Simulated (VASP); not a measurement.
Al:

```
Al
1.0
     0.00000    2.02481    2.02481
     2.02481    0.00000    2.02481
     2.02481    2.02481    0.00000
Al
1
Direct
  0.00000 0.00000 0.00000
```

* Program: VASP 6.6.1
* Task: relaxation of volume and atoms at fixed shape
* Functional: LDA
* Potentials or basis: VASP PAW LDA potentials, release 64 (Al)
* Cutoff: 500 eV
* k mesh: 9 × 9 × 9
* Occupations: fermi-dirac, width 0.1 eV
* Spin: no spin polarisation

At the start: pressure -3.4 GPa; volume 16.60 Å³/atom.

**Question.** How do energy, volume and symmetry change on relaxing?

**Answer.** Over 3 steps the energy falls by 8.2 meV/atom and the volume is 15.86 Å³/atom (-4.4 %); space group Fm-3m (No. 225, to 0.1 Å) before and after.

The path:
```
step  energy change (eV)  largest force (eV/Å)  pressure (GPa)  volume (Å³)
   1              0.0000                0.0000           -3.42        16.60
   2             -0.0080                0.0000            0.54        15.77
   3             -0.0082                0.0000            0.00        15.86
```

Final structure:
```
CELL_PARAMETERS angstrom
0.00000 1.99436 1.99436
1.99436 0.00000 1.99436
1.99436 1.99436 0.00000
ATOMIC_POSITIONS crystal
Al 0.00000 0.00000 0.00000
```

Run time: the LDA cell relaxation behind this needed 4.1 s on one MPI rank of Intel Xeon 8481C. The command was `mpirun -np 1 vasp_std > vasp.out`. The host was shared with other jobs.
